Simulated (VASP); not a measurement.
A run of VASP 6.6.1:

The input INCAR:

```
SYSTEM = Si16HC16
  ALGO = Normal
  EDIFF = 1E-6
  ENCUT = 520
  GGA = PE
  GGA_COMPAT = .FALSE.
  ISIF = 2
  ISMEAR = -1
  LASPH = .TRUE.
  LCHARG = .TRUE.
  LELF = .TRUE.
  LREAL = Auto
  LVHAR = .TRUE.
  LWAVE = .FALSE.
  NBANDS = 86
  NELECT = 128.0
  NELM = 120
  PREC = Accurate
  SIGMA = 0.01
```

File KPOINTS:

```
k-points
0
G
  1 1 1
  0 0 0
```

Contents of POSCAR:

```
Si16HC16
1.0
   -4.3797050000      4.3797050000     -4.3797050000
    4.3797050000      4.3797050000      4.3797050000
    4.3797050000     -4.3797050000     -4.3797050000
Si C H
16 16 1
Direct
   -0.0038337057     -0.0036020691      0.7454816021
   -0.0076459488      0.2440285362      0.4941880789
   -0.0276335963      0.4859546476      0.2340317441
   -0.0094216391      0.7405180258     -0.0095665119
    0.2405354927     -0.0083172268      0.4922857818
    0.2364747169      0.2298517823      0.2381682100
    0.2449916147      0.4986324421     -0.0055759463
    0.2405482789      0.7441671300      0.7417896867
    0.4933436156     -0.0048962202      0.2405975973
    0.4868454611      0.2422293282     -0.0096968860
    0.4920524328      0.4925411643      0.7423651821
    0.5296924108      0.7796723752      0.5212301970
    0.7438629999     -0.0042506288     -0.0043852269
    0.7437726970      0.2474447480      0.7445859938
    0.7401950588      0.4920547160      0.4925643394
    0.7427938640      0.7452928907      0.2405552429
   -0.0105318737     -0.0125595217     -0.0111693596
   -0.0050646105      0.2467843154      0.7484634239
   -0.0096277032      0.4924929875      0.4915613038
   -0.0088487695      0.7417675391      0.2403970130
    0.2399341965     -0.0080375276      0.7411295966
    0.2414303018      0.2425992162      0.4931968021
    0.2193568973      0.4728167765      0.2329815593
    0.2433248358      0.7452222239     -0.0064236062
    0.4941698128     -0.0039838300      0.4909593226
    0.4902020798      0.2435573857      0.2412237811
    0.4920351942      0.4954905639     -0.0056397634
    0.4940408087      0.7451999621      0.7419760007
    0.7432091887     -0.0046934668      0.2439271595
    0.7322668993      0.2393791363     -0.0132043140
    0.7403089934      0.4924783747      0.7419075029
    0.7458795741      0.7457178052      0.4917686237
    0.2862761305      0.5636872803      0.4102413290
```

Potentials or basis: VASP PAW PBE potentials, release 64 (Si, C, H).

Run with:

```sh
$ cat potpaw_PBE.64/Si/POTCAR potpaw_PBE.64/C/POTCAR potpaw_PBE.64/H/POTCAR > POTCAR
$ mpirun -np 1 vasp_gam > vasp.out
```

Hardware: 1 thread of Intel Xeon 8481C, with other jobs on the host.

Q: Estimate the wall time of this run.

A: Run time: 64 s on 1 thread of Intel Xeon 8481C, on a shared host, peak memory 0.39 GiB. Counts: scf iterations 15, k points 1.
